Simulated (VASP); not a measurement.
# Ga2AsP (P-4m2) in VASP: further runs

The runs below take Ga2AsP through G0W0 quasiparticle levels, with PBE.

All numbers are computed with VASP 6.6.1; they aren't measurements. Logs are shortened: lines on timing, memory, paths and dates and some standing lists are left out, and cuts for length are marked.

## 1. The cell of the first run

It takes space group P-4m2 (No. 115, tetragonal). The conventional cell has a = 3.931 Å, b = 3.931 Å, c = 5.553 Å, α = 90.00°, β = 90.00°, γ = 90.00°. P (site symmetry -4m2) has 4 Ga at 2.38 Å within 3.1 Å. Ga (site symmetry 2mm) has 2 P at 2.38 Å and 2 As at 2.43 Å within 3.1 Å. Within 3.2 Å of As (site symmetry -4m2) lie 4 Ga at 2.43 Å.

## 2. G0W0 quasiparticle levels, PBE

POSCAR reads:

```
Ga2AsP
1.0
    3.9313280001      0.0000000000      0.0000000000
    0.0000000000      3.9313280001      0.0000000000
    0.0000000000      0.0000000000      5.5531814488
P Ga As
1 2 1
Direct
    0.0000000000      0.0000000000      0.0000000000
    0.0000000000      0.5000000000      0.7585251815
    0.5000000000      0.0000000000      0.2414748185
    0.5000000000      0.5000000000      0.5000000000
```

INCAR.step1 reads:

```
PREC = Accurate
ENCUT = 500
EDIFF = 1E-8
ISMEAR = 0
SIGMA = 0.01
LREAL = False
LASPH = True
NELM = 60
ALGO = Normal
LWAVE = True
LCHARG = False
GGA = PE
```

INCAR.step2 reads:

```
PREC = Accurate
ENCUT = 500
EDIFF = 1E-8
ISMEAR = 0
SIGMA = 0.01
LREAL = False
LASPH = True
NELM = 1
ALGO = Exact
LWAVE = True
LCHARG = False
GGA = PE
NBANDS = 488
LOPTICS = True
ISTART = 1
```

INCAR.step3 reads:

```
PREC = Accurate
ENCUT = 500
EDIFF = 1E-8
ISMEAR = 0
SIGMA = 0.01
LREAL = False
LASPH = True
ALGO = EVGW0
LWAVE = False
LCHARG = False
GGA = PE
NELMGW = 1
NBANDS = 488
ENCUTGW = 180.0
NOMEGA = 48
PRECFOCK = Fast
ISTART = 1
NBANDSGW = 26
```

KPOINTS reads:

```
Automatic mesh
0
Gamma
  4 4 4
```

Potentials or basis: VASP PAW PBE potentials, release 64 (P_GW, Ga_d_GW, As_GW).

The run is started by

```bash
> cat potpaw_PBE.64/P_GW/POTCAR potpaw_PBE.64/Ga_d_GW/POTCAR potpaw_PBE.64/As_GW/POTCAR > POTCAR
> cp INCAR.step1 INCAR
> mpirun -np 1 vasp_std > vasp.out
> cp INCAR.step2 INCAR
> mpirun -np 1 vasp_std > vasp.out
> cp INCAR.step3 INCAR
> mpirun -np 1 vasp_std > vasp.out
```

OUTCAR:

```text
PREC = Accurate
   ENCUT = 500
   EDIFF = 1E-8
   ISMEAR = 0
   LREAL = False
   LASPH = True
   GGA = PE
   NELMGW = 1
   ENCUTGW = 180.0
   PRECFOCK = Fast
   ISTART = 1

 ion  position               nearest neighbor table
   1  0.000  0.000  0.000-   2 2.38   3 2.38   2 2.38   3 2.38
   2  0.000  0.500  0.759-   1 2.38   1 2.38   4 2.43   4 2.43
   3  0.500  0.000  0.241-   1 2.38   1 2.38   4 2.43   4 2.43
   4  0.500  0.500  0.500-   2 2.43   3 2.43   3 2.43   2 2.43

  LATTYP: Found a simple tetragonal cell.
 ALAT       =     3.9313280001
 C/A-ratio  =     1.4125459511

  Lattice vectors:

 A1 = (   3.9313280001,   0.0000000000,   0.0000000000)
 A2 = (   0.0000000000,   3.9313280001,   0.0000000000)
 A3 = (   0.0000000000,   0.0000000000,   5.5531814488)

Analysis of symmetry for initial positions (statically):
=====================================================================
 Subroutine PRICEL returns:
 Original cell was already a primitive cell.

 Routine SETGRP: Setting up the symmetry group for a
 simple tetragonal supercell.

 Subroutine GETGRP returns: Found  8 space group operations
 (whereof  8 operations were pure point group operations)
 out of a pool of 16 trial point group operations.

The static configuration has the point symmetry D_2d.

Analysis of symmetry for dynamics (positions and initial velocities):
=====================================================================
 Subroutine PRICEL returns:
 Original cell was already a primitive cell.

 Routine SETGRP: Setting up the symmetry group for a
 simple tetragonal supercell.

 Subroutine GETGRP returns: Found  8 space group operations
 (whereof  8 operations were pure point group operations)
 out of a pool of 16 trial point group operations.

The dynamic configuration has the point symmetry D_2d.

 Subroutine INISYM returns: Found  8 space group operations
 (whereof  8 operations are pure point group operations),
 and found     1 'primitive' translations

----------------------------------------------------------------------------------------

                                     Primitive cell

  volume of cell :      85.8263

  direct lattice vectors                    reciprocal lattice vectors
     3.931328000  0.000000000  0.000000000     0.254366972  0.000000000  0.000000000
     0.000000000  3.931328000  0.000000000     0.000000000  0.254366972  0.000000000
     0.000000000  0.000000000  5.553181449     0.000000000  0.000000000  0.180076954

  length of vectors
     3.931328000  3.931328000  5.553181449     0.254366972  0.254366972  0.180076954

  position of ions in fractional coordinates (direct lattice)
     0.000000000  0.000000000  0.000000000
     0.000000000  0.500000000  0.758525181
     0.500000000  0.000000000  0.241474819
     0.500000000  0.500000000  0.500000000

  ion indices of the primitive-cell ions
   primitive index   ion index
                 1           1
                 2           2
                 3           3
                 4           4

----------------------------------------------------------------------------------------

 KPOINTS: Automatic mesh

Automatic generation of k-mesh.
 Grid dimensions read from file:
 generate k-points for:    4    4    4

 Generating k-lattice:

  Cartesian coordinates                     Fractional coordinates (reciprocal lattice)
     0.063591743  0.000000000  0.000000000     0.250000000  0.000000000  0.000000000
     0.000000000  0.063591743  0.000000000     0.000000000  0.250000000  0.000000000
     0.000000000  0.000000000  0.045019238     0.000000000  0.000000000  0.250000000

  Length of vectors
     0.063591743  0.063591743  0.045019238

  Shift w.r.t. Gamma in fractional coordinates (k-lattice)
     0.000000000  0.000000000  0.000000000

 Subroutine IBZKPT returns following result:
 ===========================================

 Found     18 irreducible k-points:

 Following reciprocal coordinates:
            Coordinates               Weight
  0.000000  0.000000  0.000000      1.000000
  0.250000  0.000000  0.000000      4.000000
  0.500000  0.000000  0.000000      2.000000
  0.250000  0.250000  0.000000      4.000000
  0.500000  0.250000  0.000000      4.000000
  0.500000  0.500000  0.000000      1.000000
[... 10 lines left out ...]
  0.500000  0.250000  0.500000      4.000000
  0.500000  0.500000  0.500000      1.000000
   k-points           NKPTS =     18   k-points in BZ     NKDIM =     64   number of bands    NBANDS=    488
   number of dos      NEDOS =    301   number of ions     NIONS =      4
   total plane-waves  NPLWV =  36000
   dimension x,y,z NGX =    30 NGY =   30 NGZ =   40
   dimension x,y,z NGXF=    60 NGYF=   60 NGZF=   80
   ions per type =               1   2   1
   NGX,Y,Z   is equivalent  to a cutoff of  12.69, 12.69, 11.97 a.u.
   NGXF,Y,Z  is equivalent  to a cutoff of  25.37, 25.37, 23.95 a.u.
 SYSTEM =  unknown system
   PREC   = accura    normal or accurate (medium, high low for compatibility)
   ISTART =      1    job   : 0-new  1-cont  2-samecut
   ICHARG =      0    charge: 1-file 2-atom 10-const
   ISPIN  =      1    spin polarized calculation?
   LNONCOLLINEAR =      F non collinear calculations
   LSORBIT =      F    spin-orbit coupling
   LASPH  =      T    aspherical Exc in radial PAW
   ENCUT  =  500.0 eV  36.75 Ry    6.06 a.u.   7.17  7.17 10.12*2*pi/ulx,y,z
   NELM   =     60;   NELMIN=  2; NELMDL=  0     # of ELM steps
   EDIFF  = 0.1E-07   stopping-criterion for ELM
   LREAL  =      F    real-space projection
   EDIFFG = 0.1E-06   stopping-criterion for IOM
   NSW    =      0    number of steps for IOM
   IBRION =     -1    ionic relax: 0-MD 1-quasi-New 2-CG
   NFREE  =      0    steps in history (QN), initial steepest desc. (CG)
   ISIF   =      0    stress and relaxation
   ISYM   =      3    0-nonsym 1-usesym 2-fastsym
   POTIM  = 0.5000    time-step for ionic-motion
   TEBEG  =    0.0;   TEEND  =   0.0 temperature during run
   PSTRESS=    0.0 pullay stress
   NELECT =      36.0000    total number of electrons
   NUPDOWN=      -1.0000    fix difference up-down
   EMIN   =  10.00;   EMAX   =-10.00  energy-range for DOS
   EFERMI =   0.00;   METHOD = LEGACY
   ISMEAR =     0;   SIGMA  =   0.01  broadening in eV -4-tet -1-fermi 0-gaus
   EFERMI_NEDOS =   21; number of points for ismear=-14 and -15
   IALGO  =     38    algorithm
   IMIX   =      4    mixing-type and parameters
     AMIX     =   0.40;   BMIX     =  1.00
     AMIX_MAG =   1.60;   BMIX_MAG =  1.00
  volume/ion in A,a.u.               =      21.46       144.80
  Fermi-wavevector in a.u.,A,eV,Ry     =   1.225469  2.315800 20.432866  1.501773
  Thomas-Fermi vector in A             =   2.360505
   LORBIT       =      0    0 simple, 1 ext, 2 COOP (PROOUT), +10 PAW based schemes
   GGA     = PE    functional components
   LHFCALC =     T    Hartree Fock is set to
   PRECFOCK=fast      Normal, Fast or Accurate (Low or Medium for compatibility)
   ENCUT4O =  -1.0   cutoff for four orbital integrals eV
   NKREDX  =     1    reduce k-point grid by
   NKREDY  =     1    reduce k-point grid by
   NKREDZ  =     1    reduce k-point grid by
   AEXX    =    1.0000 exact exchange contribution
   HFSCREEN=    0.0000 screening length (either q_TF or 0.3 A-1)
   HFSCREENC=   0.0000 screening length for correlation (either q_TF or 0.3 A-1)
   ENCUTFOCK=  -1.0 apply spherical cutoff to Coloumb kernel
   IVDW    =     0    specifies the selected vdW correction
   LEPSILON=     F    determine dielectric tensor
   LRPA    =     F    only Hartree local field effects (RPA)
   LRPAFORCE           =     F    calculate RPA forces
   ENCUTGW             = 180.0    cutoff for response function in eV
   ENCUTGWSOFT         = 144.0    soft cutoff for Coulomb kernel in GW response function in eV
   ENCUTLF             =  -1.0    cutoff for local field effects
   NELMGW              =     1    number of iterations in solving QP/BSE equation
   NELMHF              =     1    number of iterations in the inner HF iteration
   NKREDLFX            =     1    NKREDLFY  =   1   NKREDLFZ  =   1
 non-spin polarized calculation
 Gauss-broadening in eV      SIGMA  =   0.01
  energy-cutoff  :      500.00
  volume of cell :       85.83
 maximum number of plane-waves:      2212
 NGX is ok and might be reduce to    30
  NGX = 16; NGY = 16; NGZ = 24
   NGX = 15   NGY = 15   NGZ = 21
 maximum number of plane-waves:       484

 QP shifts <psi_nk| G(iteration)W_0 |psi_nk>: iteration 1
 for sc-GW calculations column KS-energies equals QP-energies in previous step
 and V_xc(KS)=  KS-energies - (<T + V_ion + V_H > + <T+V_H+V_ion>^1  + <V_x>^1)

 k-point   1 :       0.0000    0.0000    0.0000
  band No.  KS-energies  QP-energies   sigma(KS)   V_xc(KS)     V^pw_x(r,r')   Z            occupation Imag(sigma)

      1     -10.7222     -12.8046     -24.4256     -21.3087     -34.4325       0.6681       2.0000       0.1998
      2     -10.6145     -12.7945     -24.9400     -21.6981     -35.0363       0.6724       2.0000       0.1670
      3     -10.6145     -12.7945     -24.9400     -21.6981     -35.0363       0.6724       2.0000       0.1670
      4     -10.6096     -12.7770     -24.9190     -21.6983     -35.0047       0.6730       2.0000       0.1661
      5     -10.5583     -12.7601     -25.0382     -21.7825     -35.1346       0.6763       2.0000       0.1544
      6     -10.5583     -12.7601     -25.0382     -21.7825     -35.1346       0.6763       2.0000       0.1544
[... 18 lines left out ...]
     25      12.2307      12.1384      -8.1865      -8.0658      -2.7464       0.7641       0.0000      -0.2993
     26      13.7868      13.8909     -10.3775     -10.5168      -4.8318       0.7471       0.0000      -0.3239

 k-point   2 :       0.2500    0.0000    0.0000
  band No.  KS-energies  QP-energies   sigma(KS)   V_xc(KS)     V^pw_x(r,r')   Z            occupation Imag(sigma)

      1     -10.7097     -12.7937     -24.4390     -21.3207     -34.4502       0.6683       2.0000       0.2004
      2     -10.6461     -12.7923     -24.7226     -21.5288     -34.7798       0.6720       2.0000       0.1813
      3     -10.6060     -12.7880     -24.9598     -21.7163     -35.0603       0.6728       2.0000       0.1668
      4     -10.5983     -12.7724     -24.9471     -21.7206     -35.0361       0.6738       2.0000       0.1645
      5     -10.5731     -12.7696     -25.0112     -21.7632     -35.1113       0.6763       2.0000       0.1596
      6     -10.5659     -12.7722     -25.0503     -21.7968     -35.1660       0.6781       2.0000       0.1632
[... 18 lines left out ...]
     25      11.8598      11.9287     -10.1549     -10.2479      -4.6743       0.7409       0.0000      -0.2785
     26      12.2063      12.2659     -10.3368     -10.4174      -4.6119       0.7388       0.0000      -0.3195

 k-point   3 :       0.5000    0.0000    0.0000
  band No.  KS-energies  QP-energies   sigma(KS)   V_xc(KS)     V^pw_x(r,r')   Z            occupation Imag(sigma)

      1     -10.6923     -12.7979     -24.4857     -21.3481     -34.4947       0.6711       2.0000       0.1942
      2     -10.6828     -12.7872     -24.5194     -21.3814     -34.5544       0.6706       2.0000       0.1993
      3     -10.5909     -12.7750     -24.9744     -21.7365     -35.0624       0.6745       2.0000       0.1599
      4     -10.5875     -12.7854     -25.0153     -21.7644     -35.1241       0.6761       2.0000       0.1659
      5     -10.5837     -12.7722     -24.9919     -21.7489     -35.1002       0.6749       2.0000       0.1651
      6     -10.5812     -12.7660     -24.9796     -21.7436     -35.0746       0.6752       2.0000       0.1615
[... 414 lines left out ...]
      1     -10.7063     -12.8033     -24.4420     -21.3110     -34.4457       0.6698       2.0000       0.1976
      2     -10.6938     -12.7940     -24.4928     -21.3575     -34.5267       0.6699       2.0000       0.2015
      3     -10.5930     -12.7838     -24.9973     -21.7457     -35.0963       0.6738       2.0000       0.1617
      4     -10.5811     -12.7714     -24.9905     -21.7443     -35.0893       0.6747       2.0000       0.1600
      5     -10.5759     -12.7598     -24.9968     -21.7638     -35.0923       0.6755       2.0000       0.1607
      6     -10.5708     -12.7584     -25.0017     -21.7698     -35.1043       0.6769       2.0000       0.1637
[... 18 lines left out ...]
     25      11.8618      11.8624     -10.1916     -10.1924      -4.8229       0.7430       0.0000      -0.2728
     26      11.9179      11.9299     -10.4247     -10.4410      -4.8382       0.7387       0.0000      -0.2950

 k-point  18 :       0.5000    0.5000    0.5000
  band No.  KS-energies  QP-energies   sigma(KS)   V_xc(KS)     V^pw_x(r,r')   Z            occupation Imag(sigma)

      1     -10.7173     -12.8048     -24.4259     -21.3006     -34.4320       0.6679       2.0000       0.1991
      2     -10.7041     -12.7959     -24.4790     -21.3478     -34.5159       0.6681       2.0000       0.2027
      3     -10.5888     -12.7859     -25.0134     -21.7603     -35.1165       0.6754       2.0000       0.1603
      4     -10.5713     -12.7706     -25.0250     -21.7742     -35.1322       0.6765       2.0000       0.1587
      5     -10.5597     -12.7451     -25.0156     -21.7837     -35.1170       0.6762       2.0000       0.1595
      6     -10.5597     -12.7451     -25.0156     -21.7837     -35.1170       0.6762       2.0000       0.1595
[... 18 lines left out ...]
     25      10.1891      10.0871      -9.5233      -9.3888      -4.6681       0.7582       0.0000      -0.1890
     26      10.1891      10.0871      -9.5233      -9.3888      -4.6681       0.7582       0.0000      -0.1890
```

Wall time 46 min (1 thread of Intel Xeon 6975P-C (Granite Rapids), shared host); peak memory 2.1 GiB.

Results:

| Property | Result |
| --- | --- |
| Quasiparticle gap | 1.77 eV |
| Least direct quasiparticle gap | 1.92 eV |
| Band gap of the starting levels on the mesh | 1.07 eV |
| Least direct gap of the starting levels on the mesh | 1.07 eV |

Caveat: the k points lie up to 0.40 Å⁻¹ apart; bands, screening cutoff and mesh are small and nothing is extrapolated, so the quasiparticle values aren't converged.

(Continued in part 2 of 2.)
